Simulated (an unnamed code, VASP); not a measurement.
**Two plane-wave programs on AlRuC4N4**

```
Al Ru C N
1.0
     5.95674    0.00000    0.00000
     0.00000    5.95674    0.00000
     0.00000    0.00000    5.95674
Al Ru C N
1 1 4 4
Direct
  0.00000 0.00000 0.00000
  0.50000 0.50000 0.50000
  0.19017 0.19017 0.19017
  0.19017 0.80983 0.80983
  0.80983 0.19017 0.80983
  0.80983 0.80983 0.19017
  0.30372 0.30372 0.30372
  0.30372 0.69628 0.69628
  0.69628 0.30372 0.69628
  0.69628 0.69628 0.30372
```

Alike in both runs: functional PBE; k mesh 4 × 4 × 4; occupations gaussian, width 0.1 eV; collinear spin.

The unnamed code relaxed the structure, and its values are those at the end. VASP's run is a single point on that final structure, the one shown.

|  | VASP | unnamed code |
| --- | --- | --- |
| version | VASP 6.6.1 | unnamed code |
| potentials or method | VASP PAW PBE potentials, release 64 (Al, Ru_pv, C, N) | scalar-relativistic, plane waves, PAW |
| plane-wave cutoff (eV) | 520 | 420 |
| valence electrons in the cell | 53 | 55 |

```csv
,VASP,unnamed code,unnamed code less VASP
gap on the k mesh at the Fermi level (eV),0.73,0.74,+0.005
least direct gap on the mesh (eV),1.11,1.11,+0.005
pressure (GPa),0.5,0.3,-0.25
rms of the force components (eV/Å),0.193,0.004,-0.1887
net moment per atom (μB),0.30,0.30,0.000
size of the moment on the site where the two differ most (μB),1.99,1.48,-0.518
```

Site moments also hang on the region over which each program counts them. VASP's potentials hold 53 valence electrons a cell and the unnamed code's 55, so a difference there can come from the potentials and not from the codes.

Noted on VASP's run: the standard files for N, O and F lose accuracy on very short bonds.

Time and hardware:

- unnamed code: 23 s of wall time on 1 thread of an AMD EPYC 9R45 (Zen 5), started by `dft run input.yaml --threads 1 --pin off --max-ram 2560MiB --backend cpu --events-out ev --progress --plain --runs-dir out`.

Each run was timed once on a host shared with other jobs, which can slow it. The unnamed code's time covers its whole relaxation, of 5 steps. The unnamed code was a development build.
